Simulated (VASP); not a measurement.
# B (R32) in VASP: settings compared, part 2 of 2

VASP 6.6.1.

## (3) Single point, PBE+D3(BJ)

Contents of INCAR:

```
ALGO = Normal
EDIFF = 1E-6
ENCUT = 500
GGA = PE
GGA_COMPAT = False
ISIF = 2
ISMEAR = 0
IVDW = 12
LASPH = True
LCHARG = False
LREAL = False
LWAVE = False
NBANDS = 12
NELM = 120
PREC = Accurate
SIGMA = 0.1
```

Contents of KPOINTS:

```
k-points
0
Gamma
  18 18 18
```

Contents of POSCAR:

```
B
1.0
    2.4988319136      1.4427012780      1.2070043999
   -2.4988319136      1.4427012780      1.2070043999
    0.0000000000     -2.8854025560      1.2070043999
B
3
Direct
    0.0000000000      0.2027466401      0.7972533599
    0.7972533599      0.0000000000      0.2027466401
    0.2027466401      0.7972533599      0.0000000000
```

Potentials or basis: VASP PAW PBE potentials, release 64 (B).

Run with:

```bash
$ cat potpaw_PBE.64/B/POTCAR > POTCAR
$ mpirun -np 1 vasp_std > vasp.out
```

OUTCAR:

```text
EDIFF = 1E-6
   ENCUT = 500
   GGA = PE
   ISIF = 2
   ISMEAR = 0
   IVDW = 12
   LASPH = True
   LREAL = False
   NELM = 120
   PREC = Accurate
 IVDW          = 12

 ion  position               nearest neighbor table
   1  0.000  0.203  0.797-   3 1.65   2 1.65   3 1.76   2 1.76
   2  0.797  0.000  0.203-   3 1.65   1 1.65   3 1.76   1 1.76
   3  0.203  0.797  0.000-   2 1.65   1 1.65   2 1.76   1 1.76

  LATTYP: Found a trigonal (rhomboedric) cell.
 ALAT       =     3.1276840524
 COS(alpha) =    -0.2766102644

  Lattice vectors:

 A1 = (   2.4988319136,   1.4427012780,   1.2070043999)
 A2 = (  -2.4988319136,   1.4427012780,   1.2070043999)
 A3 = (   0.0000000000,  -2.8854025560,   1.2070043999)

Analysis of symmetry for initial positions (statically):
=====================================================================
 Subroutine PRICEL returns:
 Original cell was already a primitive cell.

 Routine SETGRP: Setting up the symmetry group for a
 trigonal (rhombohedral) supercell.

 Subroutine GETGRP returns: Found  6 space group operations
 (whereof  6 operations were pure point group operations)
 out of a pool of 12 trial point group operations.

The static configuration has the point symmetry D_3 .

Analysis of symmetry for dynamics (positions and initial velocities):
=====================================================================
 Subroutine PRICEL returns:
 Original cell was already a primitive cell.

 Routine SETGRP: Setting up the symmetry group for a
 trigonal (rhombohedral) supercell.

 Subroutine GETGRP returns: Found  6 space group operations
 (whereof  6 operations were pure point group operations)
 out of a pool of 12 trial point group operations.

The dynamic configuration has the point symmetry D_3 .

 Subroutine INISYM returns: Found  6 space group operations
 (whereof  6 operations are pure point group operations),
 and found     1 'primitive' translations

[... 126 lines left out ...]
   LRPA    =     F    only Hartree local field effects (RPA)
 non-spin polarized calculation
 Gauss-broadening in eV      SIGMA  =   0.10
  energy-cutoff  :      500.00
  volume of cell :       26.11
 maximum number of plane-waves:       678
   NGX = 11   NGY = 11   NGZ = 11

 number of electron       9.0000000 magnetization

 Free energy of the ion-electron system (eV)
  ---------------------------------------------------
  ext. energy  EPLUGINS =         0.00000000
  ---------------------------------------------------
  free energy    TOTEN  =       -18.56592449 eV

  energy without entropy =      -18.56299616  energy(sigma->0) =      -18.56446032

 E-fermi :   4.4791     XC(G=0): -10.7696

 val. band max:        4.4746033473   @ k =   0.3889   0.3333   0.2222
 cond. band min:       4.4868461047   @ k =  -0.2778   0.5000   0.1667
 fundamental gap:      0.0122427574
 Fermi energy:         4.4791286586

 k-point     1 :       0.0000    0.0000    0.0000
  band No.  band energies     occupation
      1      -9.5219      2.00000
      2       0.8799      2.00000
      3       2.6758      2.00000
      4       2.6758      2.00000
      5       5.6607      0.00000
      6       5.6607      0.00000
      7       6.8507      0.00000
      8      12.6853      0.00000
      9      12.6853      0.00000
     10      15.9791      0.00000
     11      16.1067      0.00000
     12      16.1067      0.00000
[... 331 lines left out ...]
 k-point    24 :      -0.2222    0.0556    0.0000
  band No.  band energies     occupation
      1      -8.9101      2.00000
      2      -0.6832      2.00000
      3       1.1116      2.00000
      4       2.4577      2.00000
      5       5.6395      0.00000
      6       6.3755      0.00000
      7       8.0720      0.00000
      8      12.0538      0.00000
      9      13.7973      0.00000
     10      15.2423      0.00000
     11      17.2908      0.00000
     12      18.4795      0.00000

 [... further k-points ...]

------------------------ aborting loop because EDIFF is reached ----------------------------------------

 Edisp (eV)   -0.51911

 E8    (eV) :    -0.1735

  FORCE on cell =-STRESS in cart. coord.  units (eV):
  Direction    XX          YY          ZZ          XY          YZ          ZX
  --------------------------------------------------------------------------------------
  -------------------------------------------------------------------------------------
  Total      -0.47168    -0.47168    -0.50177     0.00000     0.00000    -0.00000
  in kB     -28.94590   -28.94590   -30.79237     0.00000     0.00000    -0.00000
  external pressure =      -29.56 kB  Pullay stress =        0.00 kB

 VOLUME and BASIS-vectors are now :
 -----------------------------------------------------------------------------
  energy-cutoff  :      500.00
  volume of cell :       26.11
      direct lattice vectors                 reciprocal lattice vectors
     2.498831914  1.442701278  1.207004400     0.200093491  0.115524031  0.276165798
    -2.498831914  1.442701278  1.207004400    -0.200093491  0.115524031  0.276165798
     0.000000000 -2.885402556  1.207004400     0.000000000 -0.231048061  0.276165798

 POSITION                                       TOTAL-FORCE (eV/Angst)
 -----------------------------------------------------------------------------------
     -0.50663     -2.00789      1.20700        -0.007123      0.012337      0.000000
      1.99220      0.56519      1.20700        -0.007123     -0.012337      0.000000
     -1.48557      1.44270      1.20700         0.014246     -0.000000     -0.000000
 -----------------------------------------------------------------------------------
    total drift:                               -0.000000      0.000000     -0.000000

  FREE ENERGIE OF THE ION-ELECTRON SYSTEM (eV)
  ---------------------------------------------------
  free  energy   TOTEN  =       -19.0850317582 eV

  energy  without entropy=      -19.0821034276  energy(sigma->0) =      -19.08356759
```

OSZICAR:

```text
N       E                     dE             d eps       ncg     rms          rms(c)
DAV:   1     0.220309278805E+01    0.22031E+01   -0.37691E+03 13936   0.595E+02
DAV:   2    -0.190046385544E+02   -0.21208E+02   -0.20397E+02 17992   0.117E+02
DAV:   3    -0.195151413371E+02   -0.51050E+00   -0.50766E+00 18116   0.137E+01
DAV:   4    -0.195162124124E+02   -0.10711E-02   -0.10710E-02 15792   0.732E-01
DAV:   5    -0.195162149041E+02   -0.24917E-05   -0.24915E-05 18308   0.324E-02    0.569E+00
DAV:   6    -0.188103801371E+02    0.70583E+00   -0.46274E-01 16824   0.350E+00    0.318E+00
DAV:   7    -0.185634376581E+02    0.24694E+00   -0.55159E-01 17404   0.383E+00    0.497E-01
DAV:   8    -0.185657710928E+02   -0.23334E-02   -0.16394E-02 16088   0.848E-01    0.599E-02
DAV:   9    -0.185658369577E+02   -0.65865E-04   -0.42786E-04 17900   0.132E-01    0.338E-02
DAV:  10    -0.185659191792E+02   -0.82222E-04   -0.10476E-04 16552   0.679E-02    0.105E-02
DAV:  11    -0.185659232619E+02   -0.40827E-05   -0.52720E-06 18004   0.155E-02    0.472E-03
DAV:  12    -0.185659245040E+02   -0.12421E-05   -0.12500E-06 16716   0.755E-03    0.541E-04
DAV:  13    -0.185659244889E+02    0.15152E-07   -0.23787E-08 10024   0.109E-03
   1 F= -.19085032E+02 E0= -.19083568E+02  d E =-.292833E-02
```

stdout:

```text
POSCAR found type information on POSCAR B
 POSCAR found :  1 types and       3 ions
 scaLAPACK will be used
 LDA part: xc-table for (Slater+PW92), standard interpolation
 POSCAR, INCAR and KPOINTS ok, starting setup
 FFT: planning ... GRIDC
 FFT: planning ... GRID_SOFT
 FFT: planning ... GRID
 WAVECAR not read
 entering main loop
```

Wall time 85 s (1 thread of Intel Xeon 8481C, shared host); peak memory 0.25 GiB.

Results:

```
Free energy                : -19.0850 eV
Pressure                   : -3.0 GPa
Largest force              : 0.014 eV/Å
Band gap on the k mesh     : zero (an odd number of electrons rules out a gap without spin polarisation)
Dispersion energy per atom : -0.173 eV
```

Forces in eV/Å, atoms in the order of the input:
```
B   -0.007  0.012  0.000
B   -0.007 -0.012  0.000
B    0.014  0.000  0.000
```

Caveat: an odd number of electrons without spin polarisation forces a metal; a magnetic or distorted state may lie lower.
